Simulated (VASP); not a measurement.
# CaSc2 (R-3m) in VASP: single point with PBE

Aim: the single point of CaSc2 with PBE.

All numbers are computed with VASP 6.6.1; they aren't measurements. Logs are shortened: lines on timing, memory, paths and dates and some standing lists are left out, and cuts for length are marked.

### Step 1. The cell of the first run

The structure is trigonal, space group R-3m (No. 166). Conventional cell: a = 3.454 Å, b = 3.454 Å, c = 25.125 Å, α = 90.00°, β = 90.00°, γ = 120.00°. Within 4.5 Å of Ca (site symmetry -3m) lie 6 Ca at 3.45 Å and 6 Sc at 3.57 Å. Sc (site symmetry 3m) has 9 Sc at 3.16 to 3.45 Å and 3 Ca at 3.57 Å within 4.2 Å.

### Step 2. Single point, PBE

The input, INCAR:

```
PREC     = Accurate       # precision mode
ENCUT    = 500            # plane-wave cutoff, eV
EDIFF    = 1E-6           # SCF threshold, eV
ISMEAR   = 0              # smearing method
SIGMA    = 0.1            # smearing width, eV
LREAL    = False          # projectors in reciprocal space
LASPH    = True           # aspherical terms in the spheres
NELM     = 120            # most SCF steps
ALGO     = Normal         # electronic algorithm
ISIF     = 2              # what is computed and relaxed
LWAVE    = False          # write WAVECAR
LCHARG   = True           # write CHGCAR
GGA      = PE             # functional
LELF     = True           # ELF
LVHAR    = True         
NBANDS   = 23             # bands
GGA_COMPAT= False
```

The input, KPOINTS:

```
Automatic mesh
0
Gamma
  6 6 6
```

The input, POSCAR:

```
CaSc2
1.0
    1.7268422113      0.9969928156      8.3750720449
   -1.7268422113      0.9969928156      8.3750720449
    0.0000000000     -1.9939856311      8.3750720450
Ca Sc
1 2
Direct
    0.0000000000      0.0000000000      0.0000000000
    0.7845506694      0.7845506694      0.7845506694
    0.2154493306      0.2154493306      0.2154493306
```

Potentials or basis: VASP PAW PBE potentials, release 64 (Ca_sv, Sc_sv).

Command:

```sh
$ cat potpaw_PBE.64/Ca_sv/POTCAR potpaw_PBE.64/Sc_sv/POTCAR > POTCAR
$ mpirun -np 1 vasp_std > vasp.out
```

OUTCAR:

```text
PREC = Accurate
   ENCUT = 500
   EDIFF = 1E-6
   ISMEAR = 0
   LREAL = False
   LASPH = True
   NELM = 120
   ISIF = 2
   GGA = PE

 ion  position               nearest neighbor table
   1  0.000  0.000  0.000-
   2  0.785  0.785  0.785-   3 3.16   3 3.16   3 3.16
   3  0.215  0.215  0.215-   2 3.16   2 3.16   2 3.16

  LATTYP: Found a trigonal (rhomboedric) cell.
 ALAT       =     8.6091701374
 COS(alpha) =     0.9195339419

  Lattice vectors:

 A1 = (   1.7268422113,   0.9969928156,   8.3750720449)
 A2 = (  -1.7268422113,   0.9969928156,   8.3750720449)
 A3 = (   0.0000000000,  -1.9939856311,   8.3750720450)

Analysis of symmetry for initial positions (statically):
=====================================================================
 Subroutine PRICEL returns:
 Original cell was already a primitive cell.

 Routine SETGRP: Setting up the symmetry group for a
 trigonal (rhombohedral) supercell.

 Subroutine GETGRP returns: Found 12 space group operations
 (whereof 12 operations were pure point group operations)
 out of a pool of 12 trial point group operations.

The static configuration has the point symmetry D_3d.

Analysis of symmetry for dynamics (positions and initial velocities):
=====================================================================
 Subroutine PRICEL returns:
 Original cell was already a primitive cell.

 Routine SETGRP: Setting up the symmetry group for a
 trigonal (rhombohedral) supercell.

 Subroutine GETGRP returns: Found 12 space group operations
 (whereof 12 operations were pure point group operations)
 out of a pool of 12 trial point group operations.

The dynamic configuration has the point symmetry D_3d.

 Subroutine INISYM returns: Found 12 space group operations
 (whereof 12 operations are pure point group operations),
 and found     1 'primitive' translations

----------------------------------------------------------------------------------------

                                     Primitive cell

  volume of cell :      86.5136

  direct lattice vectors                    reciprocal lattice vectors
     1.726842211  0.996992816  8.375072045     0.289545852  0.167169376  0.039800653
    -1.726842211  0.996992816  8.375072045    -0.289545852  0.167169376  0.039800653
     0.000000000 -1.993985631  8.375072045     0.000000000 -0.334338752  0.039800653

  length of vectors
     8.609170137  8.609170137  8.609170137     0.336699410  0.336699410  0.336699410

  position of ions in fractional coordinates (direct lattice)
     0.000000000  0.000000000  0.000000000
     0.784550669  0.784550669  0.784550669
     0.215449331  0.215449331  0.215449331

  ion indices of the primitive-cell ions
   primitive index   ion index
                 1           1
                 2           2
                 3           3

----------------------------------------------------------------------------------------

 KPOINTS: Automatic mesh

Automatic generation of k-mesh.
 Grid dimensions read from file:
 generate k-points for:    6    6    6

 Generating k-lattice:

  Cartesian coordinates                     Fractional coordinates (reciprocal lattice)
     0.048257642  0.027861563  0.006633442     0.166666667  0.000000000  0.000000000
    -0.048257642  0.027861563  0.006633442     0.000000000  0.166666667  0.000000000
     0.000000000 -0.055723125  0.006633442     0.000000000  0.000000000  0.166666667

  Length of vectors
     0.056116568  0.056116568  0.056116568

  Shift w.r.t. Gamma in fractional coordinates (k-lattice)
     0.000000000  0.000000000  0.000000000

 Subroutine IBZKPT returns following result:
 ===========================================

 Found     32 irreducible k-points:

 Following reciprocal coordinates:
            Coordinates               Weight
  0.000000  0.000000  0.000000      1.000000
  0.166667  0.000000  0.000000      6.000000
  0.333333 -0.000000  0.000000      6.000000
  0.500000 -0.000000  0.000000      3.000000
  0.166667  0.166667  0.000000      6.000000
  0.333333  0.166667  0.000000     12.000000
[... 16 lines left out ...]
  0.500000  0.500000  0.166667      6.000000
 -0.333333  0.500000  0.166667     12.000000
 [... further k-points ...]
   k-points           NKPTS =     32   k-points in BZ     NKDIM =     32   number of bands    NBANDS=     23
   number of dos      NEDOS =    301   number of ions     NIONS =      3
   total plane-waves  NPLWV = 262144
   dimension x,y,z NGX =    64 NGY =   64 NGZ =   64
   dimension x,y,z NGXF=   128 NGYF=  128 NGZF=  128
   ions per type =               1   2
   NGX,Y,Z   is equivalent  to a cutoff of  12.36, 12.36, 12.36 a.u.
   NGXF,Y,Z  is equivalent  to a cutoff of  24.72, 24.72, 24.72 a.u.
 SYSTEM =  unknown system
   PREC   = accura    normal or accurate (medium, high low for compatibility)
   ISTART =      0    job   : 0-new  1-cont  2-samecut
   ICHARG =      2    charge: 1-file 2-atom 10-const
   ISPIN  =      1    spin polarized calculation?
   LNONCOLLINEAR =      F non collinear calculations
   LSORBIT =      F    spin-orbit coupling
   LASPH  =      T    aspherical Exc in radial PAW
   ENCUT  =  500.0 eV  36.75 Ry    6.06 a.u.  15.70 15.70 15.70*2*pi/ulx,y,z
   NELM   =    120;   NELMIN=  2; NELMDL= -5     # of ELM steps
   EDIFF  = 0.1E-05   stopping-criterion for ELM
   LREAL  =      F    real-space projection
   EDIFFG = 0.1E-04   stopping-criterion for IOM
   NSW    =      0    number of steps for IOM
   IBRION =     -1    ionic relax: 0-MD 1-quasi-New 2-CG
   NFREE  =      0    steps in history (QN), initial steepest desc. (CG)
   ISIF   =      2    stress and relaxation
   ISYM   =      2    0-nonsym 1-usesym 2-fastsym
   POTIM  = 0.5000    time-step for ionic-motion
   TEBEG  =    0.0;   TEEND  =   0.0 temperature during run
   PSTRESS=    0.0 pullay stress
   NELECT =      32.0000    total number of electrons
   NUPDOWN=      -1.0000    fix difference up-down
   EMIN   =  10.00;   EMAX   =-10.00  energy-range for DOS
   EFERMI =   0.00;   METHOD = LEGACY
   ISMEAR =     0;   SIGMA  =   0.10  broadening in eV -4-tet -1-fermi 0-gaus
   EFERMI_NEDOS =   21; number of points for ismear=-14 and -15
   IALGO  =     38    algorithm
   IMIX   =      4    mixing-type and parameters
     AMIX     =   0.40;   BMIX     =  1.00
     AMIX_MAG =   1.60;   BMIX_MAG =  1.00
  volume/ion in A,a.u.               =      28.84       194.61
  Fermi-wavevector in a.u.,A,eV,Ry     =   1.175159  2.220729 18.789630  1.380999
  Thomas-Fermi vector in A             =   2.311544
   LORBIT       =      0    0 simple, 1 ext, 2 COOP (PROOUT), +10 PAW based schemes
   GGA     = PE    functional components
   LHFCALC =     F    Hartree Fock is set to
   AEXX    =    0.0000 exact exchange contribution
   IVDW    =     0    specifies the selected vdW correction
   LEPSILON=     F    determine dielectric tensor
   LRPA    =     F    only Hartree local field effects (RPA)
 non-spin polarized calculation
 Gauss-broadening in eV      SIGMA  =   0.10
  energy-cutoff  :      500.00
  volume of cell :       86.51
 maximum number of plane-waves:      2217
   NGX = 31   NGY = 31   NGZ = 31

 number of electron      32.0000001 magnetization

 Free energy of the ion-electron system (eV)
  ---------------------------------------------------
  ext. energy  EPLUGINS =         0.00000000
  ---------------------------------------------------
  free energy    TOTEN  =       -13.95643566 eV

  energy without entropy =      -13.91584964  energy(sigma->0) =      -13.93614265

 E-fermi :   3.0833     XC(G=0):  -9.1573

 val. band max:        3.0811169022   @ k =   0.5000  -0.0000   0.0000
 cond. band min:       3.0846107686   @ k =   0.5000   0.1667   0.0000
 fundamental gap:      0.0034938665
 Fermi energy:         3.0833372227

 k-point     1 :       0.0000    0.0000    0.0000
  band No.  band energies     occupation
      1     -46.5022      2.00000
      2     -46.4593      2.00000
      3     -38.1254      2.00000
      4     -25.2363      2.00000
      5     -25.0278      2.00000
      6     -25.0278      2.00000
[... 15 lines left out ...]
     22       5.0463      0.00000
     23       5.5303      0.00000

 k-point     2 :       0.1667    0.0000    0.0000
  band No.  band energies     occupation
      1     -46.4949      2.00000
      2     -46.4571      2.00000
      3     -38.1138      2.00000
      4     -25.2242      2.00000
      5     -25.0889      2.00000
      6     -25.0419      2.00000
[... 15 lines left out ...]
     22       5.1703      0.00000
     23       5.3523      0.00000

 k-point     3 :       0.3333   -0.0000    0.0000
  band No.  band energies     occupation
      1     -46.4789      2.00000
      2     -46.4542      2.00000
      3     -38.0903      2.00000
      4     -25.2133      2.00000
      5     -25.1798      2.00000
      6     -25.0702      2.00000
[... 15 lines left out ...]
     22       5.0169      0.00000
     23       5.6806      0.00000

 k-point     4 :       0.5000   -0.0000    0.0000
  band No.  band energies     occupation
      1     -46.4688      2.00000
      2     -46.4547      2.00000
      3     -38.0786      2.00000
      4     -25.2295      2.00000
      5     -25.2173      2.00000
      6     -25.0817      2.00000
[... 15 lines left out ...]
     22       5.0272      0.00000
     23       6.0349      0.00000

 k-point     5 :       0.1667    0.1667    0.0000
  band No.  band energies     occupation
      1     -46.4949      2.00000
      2     -46.4571      2.00000
      3     -38.1138      2.00000
      4     -25.2242      2.00000
      5     -25.0888      2.00000
      6     -25.0419      2.00000
[... 434 lines left out ...]
 k-point    22 :      -0.1667    0.3333    0.1667
  band No.  band energies     occupation
      1     -46.4689      2.00000
      2     -46.4547      2.00000
      3     -38.0786      2.00000
      4     -25.2132      2.00000
      5     -25.1972      2.00000
      6     -25.1176      2.00000
[... 15 lines left out ...]
     22       5.1260      0.00000
     23       5.7858      0.00000

 k-point    23 :       0.5000    0.5000    0.1667
  band No.  band energies     occupation
      1     -46.4789      2.00000
      2     -46.4542      2.00000
      3     -38.0903      2.00000
      4     -25.2134      2.00000
      5     -25.1795      2.00000
      6     -25.0705      2.00000
[... 15 lines left out ...]
     22       5.0250      0.00000
     23       5.5230      0.00000

 k-point    24 :      -0.3333    0.5000    0.1667
  band No.  band energies     occupation
      1     -46.4689      2.00000
      2     -46.4547      2.00000
      3     -38.0786      2.00000
      4     -25.2131      2.00000
      5     -25.1971      2.00000
      6     -25.1176      2.00000
[... 15 lines left out ...]
     22       5.2010      0.00000
     23       5.5456      0.00000

 [... further k-points ...]

------------------------ aborting loop because EDIFF is reached ----------------------------------------

  FORCE on cell =-STRESS in cart. coord.  units (eV):
  Direction    XX          YY          ZZ          XY          YZ          ZX
  --------------------------------------------------------------------------------------
  -------------------------------------------------------------------------------------
  Total        0.0477505      0.0477505      0.1466743      0.0000000     -0.0000000      0.0000000
  in kB        0.8843085      0.8843085      2.7163153      0.0000000     -0.0000000      0.0000000
  external PRESSURE =       1.4949775 kB  Pullay stress =       0.0000000 kB

 VOLUME and BASIS-vectors are now :
 -----------------------------------------------------------------------------
  energy-cutoff  :      500.00
  volume of cell :       86.51
      direct lattice vectors                 reciprocal lattice vectors
     1.726842211  0.996992816  8.375072045     0.289545852  0.167169376  0.039800653
    -1.726842211  0.996992816  8.375072045    -0.289545852  0.167169376  0.039800653
     0.000000000 -1.993985631  8.375072045     0.000000000 -0.334338752  0.039800653

 POSITION                                       TOTAL-FORCE (eV/Angst)
 -----------------------------------------------------------------------------------
      0.00000      0.00000      0.00000         0.000000      0.000000      0.000000
      0.00000      0.00000     19.71201         0.000000      0.000000      0.015772
      0.00000      0.00000      5.41321         0.000000     -0.000000     -0.015772
 -----------------------------------------------------------------------------------
    total drift:                               -0.000000     -0.000000      0.000000

  FREE ENERGIE OF THE ION-ELECTRON SYSTEM (eV)
  ---------------------------------------------------
  free  energy   TOTEN  =       -13.9564356584 eV

  energy  without entropy=      -13.9158496378  energy(sigma->0) =      -13.93614265
```

Wall time 5.9 min (1 thread of Intel Xeon 8481C, shared host); peak memory 0.55 GiB.

What came out:

```
Free energy            : -13.9564 eV
Pressure               : 0.1 GPa
Largest force          : 0.016 eV/Å
Band gap on the k mesh : zero (bands 16 and 17 overlap by 0.33 eV)
```

Forces in eV/Å, atoms in the order of the input:
```
Ca   0.000  0.000  0.000
Sc   0.000  0.000  0.016
Sc   0.000  0.000 -0.016
```

Stress tensor (GPa, compression positive):
```
0.09 0.00 0.00
0.00 0.09 0.00
0.00 0.00 0.27
```

Levels at points of the mesh, in eV from the Fermi level:
| k point | band 13 | band 14 | band 15 | band 16 | band 17 | band 18 | band 19 | band 20 |
| --- | --- | --- | --- | --- | --- | --- | --- | --- |
| (0.00, 0.00, 0.00) | -4.72 | -2.53 | -2.47 | 0.19 | 1.36 | 1.46 | 1.46 | 1.53 |
| (0.50, 0.00, 0.00) | -1.43 | -1.07 | -0.83 | -0.19 | 0.00 | 0.34 | 1.24 | 1.46 |
| (0.50, 0.50, 0.00) | -1.28 | -1.23 | -0.77 | -0.19 | 0.01 | 0.17 | 1.35 | 1.55 |
| (0.50, 0.50, 0.50) | -4.23 | -3.93 | -1.38 | 0.21 | 1.43 | 1.43 | 1.54 | 1.56 |
